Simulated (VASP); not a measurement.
A run of VASP 6.6.1 is set up as follows.

The input INCAR:

```
SYSTEM = Sr2Ti2O5
  ALGO = Normal
  DIPOL = 0.5 0.5 0.500
  EDIFF = 1E-6
  ENCUT = 520
  GGA = PS
  GGA_COMPAT = .False.
  IDIPOL = 3
  ISIF = 2
  ISMEAR = -1
  LASPH = .True.
  LCHARG = .True.
  LDIPOL = .True.
  LELF = .True.
  LREAL = .False.
  LVACPOTAV = .True.
  LVHAR = .True.
  LWAVE = .False.
  NBANDS = 89
  NELM = 120
  NELMDL = -8
  PREC = Accurate
  SIGMA = 0.3
```

KPOINTS

```
k-points
0
Gamma
  7 5 1
  0 0 0
```

POSCAR

```
Sr2Ti2O5
1.0
    3.8911201359      0.0000000000      0.0000000000
    0.0000000000      5.5028748691      0.0000000000
    0.0000000000      0.0000000000     23.2543123036
Sr Ti O
4 4 10
Direct
    0.0000000000      0.5000000000      0.3225208255
    0.0000000000      0.0000000000      0.4408402752
    0.0000000000      0.5000000000      0.5591597248
    0.0000000000      0.0000000000      0.6774791745
    0.5000000000      0.0000000000      0.3225208255
    0.5000000000      0.5000000000      0.4408402752
    0.5000000000      0.0000000000      0.5591597248
    0.5000000000      0.5000000000      0.6774791745
    0.0000000000      0.0000000000      0.3225208255
    0.5000000000      0.7500000000      0.3816805503
    0.5000000000      0.2500000000      0.3816805503
    0.0000000000      0.5000000000      0.4408402752
    0.5000000000      0.2500000000      0.5000000000
    0.5000000000      0.7500000000      0.5000000000
    0.0000000000      0.0000000000      0.5591597248
    0.5000000000      0.7500000000      0.6183194497
    0.5000000000      0.2500000000      0.6183194497
    0.0000000000      0.5000000000      0.6774791745
```

Potentials or basis: VASP PAW PBE potentials, release 64 (Sr_sv, Ti_sv, O).

Run with:

```console
$ cat potpaw_PBE.64/Sr_sv/POTCAR potpaw_PBE.64/Ti_sv/POTCAR potpaw_PBE.64/O/POTCAR > POTCAR
$ mpirun -np 1 vasp_std > vasp.out
```

(1) Estimate the largest force.

(2) What does it give for the band gap on the k mesh?

Results:

(1) 2.387 eV/Å.

(2) zero (bands 74 and 75 overlap by 0.41 eV).

Caveat: so wide a smearing shifts energies and pressures; the PAW data sets were made with another functional, which shifts forces and pressure a little; semilocal functionals often make such compounds metallic where correlation or magnetic order opens a gap, which also shifts bond lengths.

Cost: the PBEsol single point behind this (18 atoms in its input) took 25 min of wall time on one MPI rank of virtual AMD Turin. The host was shared, so the time is rough.
